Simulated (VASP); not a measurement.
# ZnCu (Pmmm) in VASP: further runs

ZnCu is run at these levels: PBEsol; tasks: single point.

All numbers are computed with VASP 6.6.1; they aren't measurements. Logs are shortened: lines on timing, memory, paths and dates and some standing lists are left out, and cuts for length are marked.

## Step 1: The cell of the first run

The structure is orthorhombic, space group Pmmm (No. 47). Conventional cell: a = 2.472 Å, b = 2.908 Å, c = 3.126 Å, α = 90.00°, β = 90.00°, γ = 90.00°. Zn (site symmetry mmm) has 8 Cu at 2.47 Å and 6 Zn at 2.47 to 3.13 Å within 3.3 Å. Within 3.3 Å of Cu (site symmetry mmm) lie 8 Zn at 2.47 Å and 6 Cu at 2.47 to 3.13 Å.

## Step 2: Single point, PBEsol (normal strain along x -0.1500, normal strain along y +0.0750)

INCAR

```
SYSTEM = ZnCu
PREC = Accurate ; ENCUT = 520
EDIFF = 1E-7 ; ISMEAR = 0
SIGMA = 0.15 ; LREAL = .False.
LASPH = .True. ; NELM = 60
ALGO = Fast ; ISIF = 2
LWAVE = .False. ; LCHARG = .True.
GGA = PS ; LELF = .True.
LVHAR = .True. ; NBANDS = 18
```

KPOINTS

```
regular mesh
0
Gamma
  16 16 16
  0 0 0
```

POSCAR

```
ZnCu
1.0
    2.4715719748      0.0000000000      0.0000000000
    0.0000000000      3.1258116152      0.0000000000
    0.0000000000      0.0000000000      2.9077317351
Zn Cu
1 1
Direct
    0.5000000000      0.5000000000      0.5000000000
    0.0000000000      0.0000000000      0.0000000000
```

Potentials or basis: VASP PAW PBE potentials, release 64 (Zn, Cu).

Launch:

```sh
> cat potpaw_PBE.64/Zn/POTCAR potpaw_PBE.64/Cu/POTCAR > POTCAR
> mpirun -np 1 vasp_std > vasp.out
```

OUTCAR:

```text
SYSTEM = ZnCu
   PREC = Accurate
   ENCUT = 520
   EDIFF = 1E-7
   ISMEAR = 0
   LREAL = .False.
   LASPH = .True.
   NELM = 60
   ISIF = 2
   GGA = PS

 ion  position               nearest neighbor table
   1  0.500  0.500  0.500-   2 2.47   2 2.47   2 2.47   2 2.47   2 2.47   2 2.47   2 2.47   2 2.47

   2  0.000  0.000  0.000-   1 2.47   1 2.47   1 2.47   1 2.47   1 2.47   1 2.47   1 2.47   1 2.47

  LATTYP: Found a simple orthorhombic cell.
 ALAT       =     2.4715719748
 B/A-ratio  =     1.1764705883
 C/A-ratio  =     1.2647058824

  Lattice vectors:

 A1 = (  -2.4715719748,   0.0000000000,   0.0000000000)
 A2 = (   0.0000000000,   0.0000000000,   2.9077317351)
 A3 = (   0.0000000000,   3.1258116152,   0.0000000000)

Analysis of symmetry for initial positions (statically):
=====================================================================
 Subroutine PRICEL returns:
 Original cell was already a primitive cell.

 Routine SETGRP: Setting up the symmetry group for a
 simple orthorhombic supercell.

 Subroutine GETGRP returns: Found  8 space group operations
 (whereof  8 operations were pure point group operations)
 out of a pool of  8 trial point group operations.

The static configuration has the point symmetry D_2h.

Analysis of symmetry for dynamics (positions and initial velocities):
=====================================================================
 Subroutine PRICEL returns:
 Original cell was already a primitive cell.

 Routine SETGRP: Setting up the symmetry group for a
 simple orthorhombic supercell.

 Subroutine GETGRP returns: Found  8 space group operations
 (whereof  8 operations were pure point group operations)
 out of a pool of  8 trial point group operations.

The dynamic configuration has the point symmetry D_2h.

 Subroutine INISYM returns: Found  8 space group operations
 (whereof  8 operations are pure point group operations),
 and found     1 'primitive' translations

----------------------------------------------------------------------------------------

                                     Primitive cell

  volume of cell :      22.4642

  direct lattice vectors                    reciprocal lattice vectors
     2.471571975  0.000000000  0.000000000     0.404600801  0.000000000  0.000000000
     0.000000000  3.125811615  0.000000000     0.000000000  0.319916912  0.000000000
     0.000000000  0.000000000  2.907731735     0.000000000  0.000000000  0.343910681

  length of vectors
     2.471571975  3.125811615  2.907731735     0.404600801  0.319916912  0.343910681

  position of ions in fractional coordinates (direct lattice)
     0.500000000  0.500000000  0.500000000
[... 81 lines left out ...]
   NSW    =      0    number of steps for IOM
   IBRION =     -1    ionic relax: 0-MD 1-quasi-New 2-CG
   NFREE  =      0    steps in history (QN), initial steepest desc. (CG)
   ISIF   =      2    stress and relaxation
   ISYM   =      2    0-nonsym 1-usesym 2-fastsym
   POTIM  = 0.5000    time-step for ionic-motion
   TEBEG  =    0.0;   TEEND  =   0.0 temperature during run
   PSTRESS=    0.0 pullay stress
   NELECT =      23.0000    total number of electrons
   NUPDOWN=      -1.0000    fix difference up-down
   EMIN   =  10.00;   EMAX   =-10.00  energy-range for DOS
   EFERMI =   0.00;   METHOD = LEGACY
   ISMEAR =     0;   SIGMA  =   0.15  broadening in eV -4-tet -1-fermi 0-gaus
   EFERMI_NEDOS =   21; number of points for ismear=-14 and -15
   IALGO  =     68    algorithm
   IMIX   =      4    mixing-type and parameters
     AMIX     =   0.40;   BMIX     =  1.00
     AMIX_MAG =   1.60;   BMIX_MAG =  1.00
  volume/ion in A,a.u.               =      11.23        75.80
  Fermi-wavevector in a.u.,A,eV,Ry     =   1.650013  3.118072 37.042435  2.722542
  Thomas-Fermi vector in A             =   2.739035
   LORBIT       =      0    0 simple, 1 ext, 2 COOP (PROOUT), +10 PAW based schemes
   GGA     = PS    functional components
   LHFCALC =     F    Hartree Fock is set to
   AEXX    =    0.0000 exact exchange contribution
   IVDW    =     0    specifies the selected vdW correction
   LEPSILON=     F    determine dielectric tensor
   LRPA    =     F    only Hartree local field effects (RPA)
 non-spin polarized calculation
 RMM-DIIS sequential band-by-band and
 Gauss-broadening in eV      SIGMA  =   0.15
  energy-cutoff  :      520.00
  volume of cell :       22.46
 maximum number of plane-waves:       620
   NGX =  9   NGY = 11   NGZ = 11

 number of electron      22.9999969 magnetization

 Free energy of the ion-electron system (eV)
  ---------------------------------------------------
  ext. energy  EPLUGINS =         0.00000000
  ---------------------------------------------------
  free energy    TOTEN  =        -5.89226694 eV

  energy without entropy =       -5.88720218  energy(sigma->0) =       -5.88973456

 E-fermi :   6.7247     XC(G=0): -13.3017

 val. band max:        6.7224734727   @ k =   0.5000   0.2500   0.3750
 cond. band min:       6.7265167367   @ k =   0.3750   0.3750   0.4375
 fundamental gap:      0.0040432640
 Fermi energy:         6.7246730496

 k-point     1 :       0.0000    0.0000    0.0000
  band No.  band energies     occupation
      1      -4.7632      2.00000
      2      -1.8891      2.00000
      3      -1.6761      2.00000
      4      -0.9826      2.00000
      5      -0.6016      2.00000
      6      -0.5331      2.00000
[... 481 lines left out ...]
      5      -0.8786      2.00000
      6      -0.8253      2.00000
[... 10 lines left out ...]
     17      20.9041      0.00000
     18      26.1699      0.00000

 [... further k-points ...]

------------------------ aborting loop because EDIFF is reached ----------------------------------------

  FORCE on cell =-STRESS in cart. coord.  units (eV):
  Direction    XX          YY          ZZ          XY          YZ          ZX
  --------------------------------------------------------------------------------------
  -------------------------------------------------------------------------------------
  Total        4.2025394      1.9577279      1.6307027      0.0000000      0.0000000      0.0000000
  in kB      299.7312203    139.6280004    116.3040891      0.0000000      0.0000000      0.0000000
  external PRESSURE =     185.2211033 kB  Pullay stress =       0.0000000 kB

 VOLUME and BASIS-vectors are now :
 -----------------------------------------------------------------------------
  energy-cutoff  :      520.00
  volume of cell :       22.46
      direct lattice vectors                 reciprocal lattice vectors
     2.471571975  0.000000000  0.000000000     0.404600801  0.000000000  0.000000000
     0.000000000  3.125811615  0.000000000     0.000000000  0.319916912  0.000000000
     0.000000000  0.000000000  2.907731735     0.000000000  0.000000000  0.343910681

 POSITION                                       TOTAL-FORCE (eV/Angst)
 -----------------------------------------------------------------------------------
      1.23579      1.56291      1.45387         0.000000      0.000000      0.000000
      0.00000      0.00000      0.00000         0.000000      0.000000      0.000000
 -----------------------------------------------------------------------------------
    total drift:                                0.000000     -0.000000      0.000000

  FREE ENERGIE OF THE ION-ELECTRON SYSTEM (eV)
  ---------------------------------------------------
  free  energy   TOTEN  =        -5.8922669415 eV

  energy  without entropy=       -5.8872021765  energy(sigma->0) =       -5.88973456
```

OSZICAR:

```text
N       E                     dE             d eps       ncg     rms          rms(c)
DAV:   1     0.111933061413E+03    0.11193E+03   -0.11323E+04 28876   0.220E+03
DAV:   2    -0.264603149897E+01   -0.11458E+03   -0.10983E+03 26368   0.304E+02
DAV:   3    -0.730745819216E+01   -0.46614E+01   -0.46225E+01 29546   0.757E+01
DAV:   4    -0.734341810590E+01   -0.35960E-01   -0.35947E-01 29984   0.616E+00
DAV:   5    -0.734387722957E+01   -0.45912E-03   -0.45911E-03 29636   0.708E-01    0.116E+01
RMM:   6    -0.696594088197E+01    0.37794E+00   -0.98351E+00 30602   0.514E+01    0.698E+00
RMM:   7    -0.591491167388E+01    0.10510E+01   -0.24304E+00 30050   0.242E+01    0.320E+00
RMM:   8    -0.590024752703E+01    0.14664E-01   -0.33803E-02 31021   0.286E+00    0.139E+00
RMM:   9    -0.589301772406E+01    0.72298E-02   -0.14838E-02 30878   0.188E+00    0.271E-01
RMM:  10    -0.589215063649E+01    0.86709E-03   -0.64476E-03 31991   0.992E-01    0.851E-02
RMM:  11    -0.589223522831E+01   -0.84592E-04   -0.13153E-03 34119   0.474E-01    0.463E-02
RMM:  12    -0.589229064950E+01   -0.55421E-04   -0.54479E-04 33511   0.252E-01    0.562E-02
RMM:  13    -0.589226033565E+01    0.30314E-04   -0.19825E-04 33761   0.209E-01    0.125E-02
RMM:  14    -0.589226576743E+01   -0.54318E-05   -0.62063E-05 34004   0.585E-02    0.318E-03
RMM:  15    -0.589226651990E+01   -0.75248E-06   -0.69358E-06 31500   0.348E-02    0.313E-03
RMM:  16    -0.589226727773E+01   -0.75783E-06   -0.47032E-06 29376   0.241E-02    0.619E-03
RMM:  17    -0.589226696988E+01    0.30785E-06   -0.18465E-06 30283   0.154E-02    0.227E-03
RMM:  18    -0.589226694154E+01    0.28332E-07   -0.38532E-07 25181   0.585E-03
   1 F= -.58922669E+01 E0= -.58897346E+01  d E =-.506477E-02
```

It took 2.8 min on 1 thread of AMD EPYC 9R45 (Zen 5), shared host; peak memory 0.36 GiB.

What came out:

```yaml
Free_energy: -5.8923 eV
Pressure: 18.5 GPa
Band_gap_on_the_k_mesh: zero (an odd number of electrons rules out a gap without spin polarisation)
```

Stress tensor (GPa, compression positive):
```
29.97  0.00  0.00
 0.00 13.96  0.00
 0.00  0.00 11.63
```

Levels at points of the mesh, in eV from the Fermi level:
| k point | band 9 | band 10 | band 11 | band 12 | band 13 | band 14 | band 15 | band 16 |
| --- | --- | --- | --- | --- | --- | --- | --- | --- |
| (0.00, 0.00, 0.00) | -3.13 | -2.87 | -2.81 | 3.08 | 5.48 | 9.13 | 11.52 | 12.53 |
| (0.50, 0.00, 0.00) | -3.93 | -3.84 | -3.27 | -1.05 | 11.27 | 11.49 | 12.77 | 13.40 |
| (0.00, 0.50, 0.00) | -3.83 | -3.15 | -2.89 | -2.87 | 10.66 | 11.33 | 13.08 | 14.50 |
| (0.50, 0.50, 0.00) | -3.13 | -2.65 | -2.21 | -1.69 | 2.83 | 3.38 | 14.78 | 15.82 |
| (0.00, 0.00, 0.50) | -4.12 | -3.15 | -2.95 | -2.38 | 9.29 | 9.66 | 11.25 | 12.53 |
| (0.50, 0.00, 0.50) | -3.20 | -2.50 | -1.64 | -1.25 | 3.55 | 4.03 | 12.98 | 14.08 |
| (0.00, 0.50, 0.50) | -3.20 | -3.00 | -2.94 | -2.92 | 1.00 | 1.18 | 20.01 | 20.80 |
| (0.50, 0.50, 0.50) | -2.92 | -2.47 | 3.79 | 4.16 | 5.03 | 5.22 | 5.31 | 5.31 |

Caveat: the cell differs from its parent crystal (normal strain along x -0.1500, normal strain along y +0.0750); the stress differs along the axes, from 12 to 30 GPa; the PAW data sets were made with another functional, which shifts forces and pressure a little.

## Step 3: Single point, PBEsol (normal strain along x -0.0750, normal strain along y +0.1500)

INCAR

```
SYSTEM = ZnCu
PREC = Accurate ; ENCUT = 520
EDIFF = 1E-6 ; ISMEAR = 0
SIGMA = 0.15 ; LREAL = .False.
LASPH = .True. ; NELM = 80
ALGO = Fast ; ISIF = 2
LWAVE = .False. ; LCHARG = .False.
GGA = PS ; NBANDS = 18
```

KPOINTS

```
Automatic mesh
0
Gamma
  16 16 16
  0 0 0
```

POSCAR

```
ZnCu
1.0
    2.6896518550      0.0000000000      0.0000000000
    0.0000000000      3.3438914954      0.0000000000
    0.0000000000      0.0000000000      2.9077317351
Zn Cu
1 1
Direct
    0.5000000000      0.5000000000      0.5000000000
    0.0000000000      0.0000000000      0.0000000000
```

Potentials or basis: VASP PAW PBE potentials, release 64 (Zn, Cu).

Launch:

```sh
> cat potpaw_PBE.64/Zn/POTCAR potpaw_PBE.64/Cu/POTCAR > POTCAR
> mpirun -np 1 vasp_std > vasp.out
```

OUTCAR:

```text
SYSTEM = ZnCu
   PREC = Accurate
   ENCUT = 520
   EDIFF = 1E-6
   ISMEAR = 0
   LREAL = .False.
   LASPH = .True.
   NELM = 80
   ISIF = 2
   GGA = PS

 ion  position               nearest neighbor table
   1  0.500  0.500  0.500-   2 2.59   2 2.59   2 2.59   2 2.59   2 2.59   2 2.59   2 2.59   2 2.59

   2  0.000  0.000  0.000-   1 2.59   1 2.59   1 2.59   1 2.59   1 2.59   1 2.59   1 2.59   1 2.59

  LATTYP: Found a simple orthorhombic cell.
 ALAT       =     2.6896518550
 B/A-ratio  =     1.0810810811
 C/A-ratio  =     1.2432432432

  Lattice vectors:

 A1 = (  -2.6896518550,   0.0000000000,   0.0000000000)
 A2 = (   0.0000000000,   0.0000000000,   2.9077317351)
 A3 = (   0.0000000000,   3.3438914954,   0.0000000000)

Analysis of symmetry for initial positions (statically):
=====================================================================
 Subroutine PRICEL returns:
 Original cell was already a primitive cell.

 Routine SETGRP: Setting up the symmetry group for a
 simple orthorhombic supercell.

 Subroutine GETGRP returns: Found  8 space group operations
 (whereof  8 operations were pure point group operations)
 out of a pool of  8 trial point group operations.
[... 163 lines left out ...]

 E-fermi :   5.1575     XC(G=0): -12.4309

 val. band max:        5.1518355299   @ k =   0.2500   0.1250   0.3750
 cond. band min:       5.1610949373   @ k =   0.0625   0.0000   0.3125
 fundamental gap:      0.0092594074
 Fermi energy:         5.1575477592

 k-point     1 :       0.0000    0.0000    0.0000
  band No.  band energies     occupation
      1      -5.0573      2.00000
      2      -2.7343      2.00000
      3      -2.6129      2.00000
      4      -2.0541      2.00000
      5      -1.9204      2.00000
      6      -1.8125      2.00000
[... 481 lines left out ...]
      5      -1.9879      2.00000
      6      -1.9746      2.00000
[... 10 lines left out ...]
     17      18.4852      0.00000
     18      23.1579      0.00000

 [... further k-points ...]

------------------------ aborting loop because EDIFF is reached ----------------------------------------

  FORCE on cell =-STRESS in cart. coord.  units (eV):
  Direction    XX          YY          ZZ          XY          YZ          ZX
  --------------------------------------------------------------------------------------
  -------------------------------------------------------------------------------------
  Total       -0.5010945     -0.9808804     -1.3140819      0.0000000      0.0000000      0.0000000
  in kB      -30.6992431    -60.0930236    -80.5064072      0.0000000      0.0000000      0.0000000
  external PRESSURE =     -57.0995580 kB  Pullay stress =       0.0000000 kB

 VOLUME and BASIS-vectors are now :
 -----------------------------------------------------------------------------
  energy-cutoff  :      520.00
  volume of cell :       26.15
      direct lattice vectors                 reciprocal lattice vectors
     2.689651855  0.000000000  0.000000000     0.371795330  0.000000000  0.000000000
     0.000000000  3.343891495  0.000000000     0.000000000  0.299052766  0.000000000
     0.000000000  0.000000000  2.907731735     0.000000000  0.000000000  0.343910681

 POSITION                                       TOTAL-FORCE (eV/Angst)
 -----------------------------------------------------------------------------------
      1.34483      1.67195      1.45387         0.000000      0.000000      0.000000
      0.00000      0.00000      0.00000         0.000000      0.000000      0.000000
 -----------------------------------------------------------------------------------
    total drift:                               -0.000000      0.000000      0.000000

  FREE ENERGIE OF THE ION-ELECTRON SYSTEM (eV)
  ---------------------------------------------------
  free  energy   TOTEN  =        -6.0485137887 eV

  energy  without entropy=       -6.0422450913  energy(sigma->0) =       -6.04537944
```

OSZICAR:

```text
N       E                     dE             d eps       ncg     rms          rms(c)
DAV:   1     0.114378001642E+03    0.11438E+03   -0.11286E+04 28188   0.210E+03
DAV:   2    -0.251324237696E+01   -0.11689E+03   -0.11210E+03 26326   0.299E+02
DAV:   3    -0.731689378038E+01   -0.48037E+01   -0.47546E+01 29764   0.755E+01
DAV:   4    -0.735657759823E+01   -0.39684E-01   -0.39668E-01 30332   0.637E+00
DAV:   5    -0.735711058561E+01   -0.53299E-03   -0.53297E-03 29876   0.757E-01    0.103E+01
RMM:   6    -0.729401106304E+01    0.63100E-01   -0.11052E+01 30399   0.535E+01    0.752E+00
RMM:   7    -0.605560271049E+01    0.12384E+01   -0.28039E+00 29682   0.258E+01    0.227E+00
RMM:   8    -0.605454665091E+01    0.10561E-02   -0.39032E-02 30496   0.325E+00    0.107E+00
RMM:   9    -0.604989478565E+01    0.46519E-02   -0.16996E-02 30578   0.208E+00    0.331E-01
RMM:  10    -0.604838296537E+01    0.15118E-02   -0.71257E-03 31353   0.108E+00    0.747E-02
RMM:  11    -0.604850186704E+01   -0.11890E-03   -0.12444E-03 33653   0.469E-01    0.590E-02
RMM:  12    -0.604852249964E+01   -0.20633E-04   -0.59752E-04 33035   0.265E-01    0.469E-02
RMM:  13    -0.604850890127E+01    0.13598E-04   -0.19446E-04 32508   0.202E-01    0.169E-02
RMM:  14    -0.604851198850E+01   -0.30872E-05   -0.61268E-05 30209   0.591E-02    0.269E-03
RMM:  15    -0.604851325195E+01   -0.12635E-05   -0.11194E-05 28212   0.410E-02    0.433E-03
RMM:  16    -0.604851378873E+01   -0.53678E-06   -0.66422E-06 27232   0.278E-02
   1 F= -.60485138E+01 E0= -.60453794E+01  d E =-.626870E-02
```

Run time: 2.5 min. Hardware: 1 thread of AMD EPYC 9R45 (Zen 5), shared host; peak memory 0.41 GiB.

What came out:

| Quantity | Value |
| --- | --- |
| Free energy | -6.0485 eV |
| Pressure | -5.7 GPa |
| Band gap on the k mesh | zero (an odd number of electrons rules out a gap without spin polarisation) |

Caveat: the cell differs from its parent crystal (normal strain along x -0.0750, normal strain along y +0.1500); the cell stands under tension; the PAW data sets were made with another functional, which shifts forces and pressure a little.
